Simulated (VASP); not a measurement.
A run of VASP 6.6.1:

File INCAR:

```
SYSTEM = Cd
ALGO = Normal
EDIFF = 1E-8
ENCUT = 520
GGA = PE
ISIF = 2
ISMEAR = -1
LASPH = .True.
LCHARG = .False.
LEFG = .True.
LREAL = .False.
LWAVE = .False.
NBANDS = 19
NELM = 80
PREC = Accurate
SIGMA = 0.08
```

The input KPOINTS:

```
k-points
0
Gamma
  9 9 9
  0 0 0
```

File POSCAR:

```
Cd
1.0
    0.0000000000      3.3676045377      3.3676045377
    3.3676045377      0.0000000000      3.3676045377
    3.3676045377      3.3676045377      0.0000000000
Cd
2
Direct
    0.0000000000      0.0000000000      0.0000000000
    0.2500000000      0.2500000000      0.2500000000
```

Potentials or basis: VASP PAW PBE potentials, release 64 (Cd).

The run is started by

```sh
$ cat potpaw_PBE.64/Cd/POTCAR > POTCAR
$ mpirun -np 1 vasp_std > vasp.out
```

Hardware: 1 thread of Intel(R) Xeon(R) Platinum 8488C (Sapphire Rapids) (shared host).

Problem. Estimate the wall time of this run.

Solution. Run time: 38 s on 1 thread of Intel(R) Xeon(R) Platinum 8488C (Sapphire Rapids), with other jobs on the host, peak memory 0.21 GiB. Counts: scf iterations 15, k points 35.
